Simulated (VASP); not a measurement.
# V4O in VASP: single point with PBE

Aim: the single point of V4O with PBE.

Program: VASP 6.6.1. These are calculated values, not measurements. Logs are shortened: lines on timing, memory, paths and dates and some standing lists are left out, and cuts for length are marked.

### Step 1. The cell of the first run

The cell holds a slab with vacuum, 5 atoms: a = 2.997 Å, b = 2.997 Å, c = 21.333 Å, α = 90.00°, β = 90.00°, γ = 90.00°.

### Step 2. Single point, PBE

Input file INCAR:

```
  PREC = Accurate
  ENCUT = 640
  EDIFF = 1E-6
  ISMEAR = 0
  SIGMA = 0.1
  LREAL = F
  LASPH = T
  NELM = 300
  ALGO = Normal
  ISIF = 2
  LWAVE = F
  LCHARG = F
  LDIPOL = T
  IDIPOL = 3
  DIPOL = 0.5 0.5 0.336
  GGA = PE
  NBANDS = 37
  GGA_COMPAT = F
  NELMDL = -8
  AMIX = 0.1
  BMIX = 1E-4
  AMIX_MAG = 0.4
  BMIX_MAG = 1E-4
  KPAR = 4
```

Input file KPOINTS:

```
Automatic mesh
0
Gamma
  9 9 1
```

Input file POSCAR:

```
V4O
1.0
    2.9971751491      0.0000000000      0.0000000000
    0.0000000000      2.9971751491      0.0000000000
    0.0000000000      0.0000000000     21.3333819395
V O
4 1
Direct
    0.5000000000      0.5000000000      0.1874995728
    0.0000000000      0.0000000000      0.2577457053
    0.5000000000      0.5000000000      0.3267158760
    0.0000000000      0.0000000000      0.3906263884
    0.5000000000      0.5000000000      0.5195323447
```

Potentials or basis: VASP PAW PBE potentials, release 64 (V_sv, O).

Launch:

```sh
cat potpaw_PBE.64/V_sv/POTCAR potpaw_PBE.64/O/POTCAR > POTCAR
mpirun -np 4 vasp_std > vasp.out
```

OUTCAR:

```text
PREC = Accurate
   ENCUT = 640
   EDIFF = 1E-6
   ISMEAR = 0
   LREAL = F
   LASPH = T
   NELM = 300
   ISIF = 2
   GGA = PE
   NELMDL = -8
   AMIX = 0.1
   AMIX_MAG = 0.4

 ion  position               nearest neighbor table
   1  0.500  0.500  0.187-   2 2.60   2 2.60   2 2.60   2 2.60
   2  0.000  0.000  0.258-   3 2.58   3 2.58   3 2.58   3 2.58   1 2.60   1 2.60   1 2.60   1 2.60
                             4 2.83
   3  0.500  0.500  0.327-   4 2.52   4 2.52   4 2.52   4 2.52   2 2.58   2 2.58   2 2.58   2 2.58

   4  0.000  0.000  0.391-   3 2.52   3 2.52   3 2.52   3 2.52   2 2.83
   5  0.500  0.500  0.520-

  LATTYP: Found a simple tetragonal cell.
 ALAT       =     2.9971751491
 C/A-ratio  =     7.1178295823

  Lattice vectors:

 A1 = (   2.9971751491,   0.0000000000,   0.0000000000)
 A2 = (   0.0000000000,   2.9971751491,   0.0000000000)
 A3 = (   0.0000000000,   0.0000000000,  21.3333819395)

Analysis of symmetry for initial positions (statically):
=====================================================================
 Subroutine PRICEL returns:
 Original cell was already a primitive cell.

 Routine SETGRP: Setting up the symmetry group for a
 simple tetragonal supercell.

 Subroutine GETGRP returns: Found  8 space group operations
 (whereof  8 operations were pure point group operations)
 out of a pool of 16 trial point group operations.

The static configuration has the point symmetry C_4v.

Analysis of symmetry for dynamics (positions and initial velocities):
=====================================================================
 Subroutine PRICEL returns:
 Original cell was already a primitive cell.

 Routine SETGRP: Setting up the symmetry group for a
 simple tetragonal supercell.

 Subroutine GETGRP returns: Found  8 space group operations
 (whereof  8 operations were pure point group operations)
 out of a pool of 16 trial point group operations.

The dynamic configuration has the point symmetry C_4v.

 Subroutine INISYM returns: Found  8 space group operations
 (whereof  8 operations are pure point group operations),
 and found     1 'primitive' translations

----------------------------------------------------------------------------------------

                                     Primitive cell

  volume of cell :     191.6390

  direct lattice vectors                    reciprocal lattice vectors
     2.997175149  0.000000000  0.000000000     0.333647501  0.000000000  0.000000000
     0.000000000  2.997175149  0.000000000     0.000000000  0.333647501  0.000000000
     0.000000000  0.000000000 21.333381940     0.000000000  0.000000000  0.046874893

  length of vectors
     2.997175149  2.997175149 21.333381940     0.333647501  0.333647501  0.046874893

  position of ions in fractional coordinates (direct lattice)
     0.500000000  0.500000000  0.187499573
     0.000000000  0.000000000  0.257745705
     0.500000000  0.500000000  0.326715876
     0.000000000  0.000000000  0.390626388
     0.500000000  0.500000000  0.519532345

  ion indices of the primitive-cell ions
   primitive index   ion index
                 1           1
                 2           2
                 3           3
                 4           4
                 5           5

----------------------------------------------------------------------------------------

 KPOINTS: Automatic mesh

Automatic generation of k-mesh.
 Grid dimensions read from file:
 generate k-points for:    9    9    1

 Generating k-lattice:

  Cartesian coordinates                     Fractional coordinates (reciprocal lattice)
     0.037071945  0.000000000  0.000000000     0.111111111  0.000000000  0.000000000
     0.000000000  0.037071945  0.000000000     0.000000000  0.111111111  0.000000000
     0.000000000  0.000000000  0.046874893     0.000000000  0.000000000  1.000000000

  Length of vectors
     0.037071945  0.037071945  0.046874893

  Shift w.r.t. Gamma in fractional coordinates (k-lattice)
     0.000000000  0.000000000  0.000000000

 Subroutine IBZKPT returns following result:
 ===========================================

 Found     15 irreducible k-points:

 Following reciprocal coordinates:
            Coordinates               Weight
  0.000000  0.000000  0.000000      1.000000
  0.111111  0.000000  0.000000      4.000000
  0.222222  0.000000  0.000000      4.000000
  0.333333  0.000000  0.000000      4.000000
  0.444444  0.000000  0.000000      4.000000
  0.111111  0.111111  0.000000      4.000000
  0.222222  0.111111  0.000000      8.000000
  0.333333  0.111111  0.000000      8.000000
  0.444444  0.111111  0.000000      8.000000
  0.222222  0.222222  0.000000      4.000000
  0.333333  0.222222  0.000000      8.000000
  0.444444  0.222222  0.000000      8.000000
  0.333333  0.333333  0.000000      4.000000
  0.444444  0.333333  0.000000      8.000000
  0.444444  0.444444  0.000000      4.000000
   k-points           NKPTS =     15   k-points in BZ     NKDIM =     15   number of bands    NBANDS=     37
   number of dos      NEDOS =    301   number of ions     NIONS =      5
   total plane-waves  NPLWV = 141120
   dimension x,y,z NGX =    28 NGY =   28 NGZ =  180
   dimension x,y,z NGXF=    56 NGYF=   56 NGZF=  360
   ions per type =               4   1
   NGX,Y,Z   is equivalent  to a cutoff of  15.53, 15.53, 14.03 a.u.
   NGXF,Y,Z  is equivalent  to a cutoff of  31.06, 31.06, 28.05 a.u.
 SYSTEM =  unknown system
   PREC   = accura    normal or accurate (medium, high low for compatibility)
   ISTART =      0    job   : 0-new  1-cont  2-samecut
   ICHARG =      2    charge: 1-file 2-atom 10-const
   ISPIN  =      1    spin polarized calculation?
   LNONCOLLINEAR =      F non collinear calculations
   LSORBIT =      F    spin-orbit coupling
   LASPH  =      T    aspherical Exc in radial PAW
   ENCUT  =  640.0 eV  47.04 Ry    6.86 a.u.   6.18  6.18 44.01*2*pi/ulx,y,z
   NELM   =    300;   NELMIN=  2; NELMDL= -8     # of ELM steps
   EDIFF  = 0.1E-05   stopping-criterion for ELM
   LREAL  =      F    real-space projection
   EDIFFG = 0.1E-04   stopping-criterion for IOM
   NSW    =      0    number of steps for IOM
   IBRION =     -1    ionic relax: 0-MD 1-quasi-New 2-CG
   NFREE  =      0    steps in history (QN), initial steepest desc. (CG)
   ISIF   =      2    stress and relaxation
   ISYM   =      2    0-nonsym 1-usesym 2-fastsym
   POTIM  = 0.5000    time-step for ionic-motion
   TEBEG  =    0.0;   TEEND  =   0.0 temperature during run
   PSTRESS=    0.0 pullay stress
   NELECT =      58.0000    total number of electrons
   NUPDOWN=      -1.0000    fix difference up-down
   EMIN   =  10.00;   EMAX   =-10.00  energy-range for DOS
   EFERMI =   0.00;   METHOD = LEGACY
   ISMEAR =     0;   SIGMA  =   0.10  broadening in eV -4-tet -1-fermi 0-gaus
   EFERMI_NEDOS =   21; number of points for ismear=-14 and -15
   IALGO  =     38    algorithm
   IMIX   =      4    mixing-type and parameters
     AMIX     =   0.10;   BMIX     =  0.00
     AMIX_MAG =   0.40;   BMIX_MAG =  0.00
  volume/ion in A,a.u.               =      38.33       258.65
  Fermi-wavevector in a.u.,A,eV,Ry     =   1.099148  2.077089 16.437557  1.208126
  Thomas-Fermi vector in A             =   2.235538
   LORBIT       =      0    0 simple, 1 ext, 2 COOP (PROOUT), +10 PAW based schemes
   GGA     = PE    functional components
   LHFCALC =     F    Hartree Fock is set to
   AEXX    =    0.0000 exact exchange contribution
   IVDW    =     0    specifies the selected vdW correction
   LEPSILON=     F    determine dielectric tensor
   LRPA    =     F    only Hartree local field effects (RPA)
 non-spin polarized calculation
 Gauss-broadening in eV      SIGMA  =   0.10
  energy-cutoff  :      640.00
  volume of cell :      191.64
 maximum number of plane-waves:      7090
 NGX is ok and might be reduce to    28

 dipolmoment           0.000000      0.000000     -0.030537 electrons x Angstroem

 number of electron      58.0000002 magnetization

 dipolmoment           0.000000      0.000000      0.264959 electrons x Angstroem

 Free energy of the ion-electron system (eV)
  ---------------------------------------------------
  ext. energy  EPLUGINS =         0.00000000
  ---------------------------------------------------
  free energy    TOTEN  =       -35.39082476 eV

  energy without entropy =      -35.32875869  energy(sigma->0) =      -35.35979173

 E-fermi :  -1.3635     XC(G=0):  -5.3681

 val. band max:       -1.3732284983   @ k =   0.3333   0.1111   0.0000
 cond. band min:      -1.3582885508   @ k =   0.1111   0.1111   0.0000
 fundamental gap:      0.0149399475
 Fermi energy:        -1.3635415499

 k-point     1 :       0.0000    0.0000    0.0000
  band No.  band energies     occupation
      1     -65.6950      2.00000
      2     -65.6781      2.00000
      3     -65.2351      2.00000
      4     -64.9798      2.00000
      5     -39.6317      2.00000
      6     -39.5808      2.00000
[... 29 lines left out ...]
     36      -0.2483      0.00000
     37       0.3632      0.00000

 k-point     2 :       0.1111    0.0000    0.0000
  band No.  band energies     occupation
      1     -65.6912      2.00000
      2     -65.6742      2.00000
      3     -65.2320      2.00000
      4     -64.9835      2.00000
      5     -39.6443      2.00000
      6     -39.5811      2.00000
[... 29 lines left out ...]
     36       0.1394      0.00000
     37       0.4644      0.00000

 k-point     3 :       0.2222    0.0000    0.0000
  band No.  band energies     occupation
      1     -65.6819      2.00000
      2     -65.6641      2.00000
      3     -65.2235      2.00000
      4     -64.9936      2.00000
      5     -39.6744      2.00000
      6     -39.5952      2.00000
[... 29 lines left out ...]
     36       0.3439      0.00000
     37       0.3994      0.00000
[... 401 lines left out ...]
 k-point    14 :       0.4444    0.3333    0.0000
  band No.  band energies     occupation
      1     -65.6532      2.00000
      2     -65.6323      2.00000
      3     -65.1915      2.00000
      4     -65.0053      2.00000
      5     -39.6796      2.00000
      6     -39.6651      2.00000
[... 29 lines left out ...]
     36       0.5564      0.00000
     37       0.8491      0.00000

 k-point    15 :       0.4444    0.4444    0.0000
  band No.  band energies     occupation
      1     -65.6497      2.00000
      2     -65.6288      2.00000
      3     -65.1878      2.00000
      4     -65.0021      2.00000
      5     -39.7061      2.00000
      6     -39.7007      2.00000
[... 29 lines left out ...]
     36       0.9295      0.00000
     37       0.9599      0.00000

------------------------ aborting loop because EDIFF is reached ----------------------------------------

 vacuum level on the upper side and lower side of the slab       (xc-potential included)         2.577        -2.669

  FORCE on cell =-STRESS in cart. coord.  units (eV):
  Direction    XX          YY          ZZ          XY          YZ          ZX
  --------------------------------------------------------------------------------------
  -------------------------------------------------------------------------------------
  Total       -5.2002637     -5.2002637     -4.3178326      0.0000000      0.0000000     -0.0000000
  in kB      -43.4762419    -43.4762419    -36.0987717      0.0000000      0.0000000     -0.0000000
  external PRESSURE =     -41.0170852 kB  Pullay stress =       0.0000000 kB

 VOLUME and BASIS-vectors are now :
 -----------------------------------------------------------------------------
  energy-cutoff  :      640.00
  volume of cell :      191.64
      direct lattice vectors                 reciprocal lattice vectors
     2.997175149  0.000000000  0.000000000     0.333647501  0.000000000  0.000000000
     0.000000000  2.997175149  0.000000000     0.000000000  0.333647501  0.000000000
     0.000000000  0.000000000 21.333381940     0.000000000  0.000000000  0.046874893

 POSITION                                       TOTAL-FORCE (eV/Angst)
 -----------------------------------------------------------------------------------
      1.49859      1.49859      4.00000        -0.000000     -0.000000      0.557048
      0.00000      0.00000      5.49859         0.000000     -0.000000     -0.591603
      1.49859      1.49859      6.96995        -0.000000      0.000000     -0.405479
      0.00000      0.00000      8.33338        -0.000000     -0.000000      1.947090
      1.49859      1.49859     11.08338        -0.000000      0.000000     -1.507056
 -----------------------------------------------------------------------------------
    total drift:                               -0.000000      0.000000     -0.002305

  FREE ENERGIE OF THE ION-ELECTRON SYSTEM (eV)
  ---------------------------------------------------
  free  energy   TOTEN  =       -35.3908247639 eV

  energy  without entropy=      -35.3287586928  energy(sigma->0) =      -35.35979173

 vacuum level on the upper side and lower side of the slab         7.860         2.482
```

It took 2.1 min on 4 MPI ranks of Intel Xeon Platinum 8259CL at 2.50GHz (Skylake/Cascade Lake), shared host; peak memory 0.43 GiB.

What came out:

- Free energy: -35.3908 eV
- Largest force: 1.947 eV/Å
- Band gap on the k mesh: zero (bands 29 and 30 overlap by 0.41 eV)

Forces on the atoms (eV/Å):
```
V    0.000  0.000  0.557
V    0.000  0.000 -0.592
V    0.000  0.000 -0.405
V    0.000  0.000  1.947
O    0.000  0.000 -1.507
```

Levels at points of the mesh, in eV from the Fermi level:
| k point | band 25 | band 26 | band 27 | band 28 | band 29 | band 30 | band 31 | band 32 | band 33 | band 34 |
| --- | --- | --- | --- | --- | --- | --- | --- | --- | --- | --- |
| (0.00, 0.00, 0.00) | -0.06 | 0.02 | 0.15 | 0.15 | 0.20 | 0.20 | 0.20 | 0.34 | 0.34 | 0.92 |

Caveat: the run has no spin polarisation.
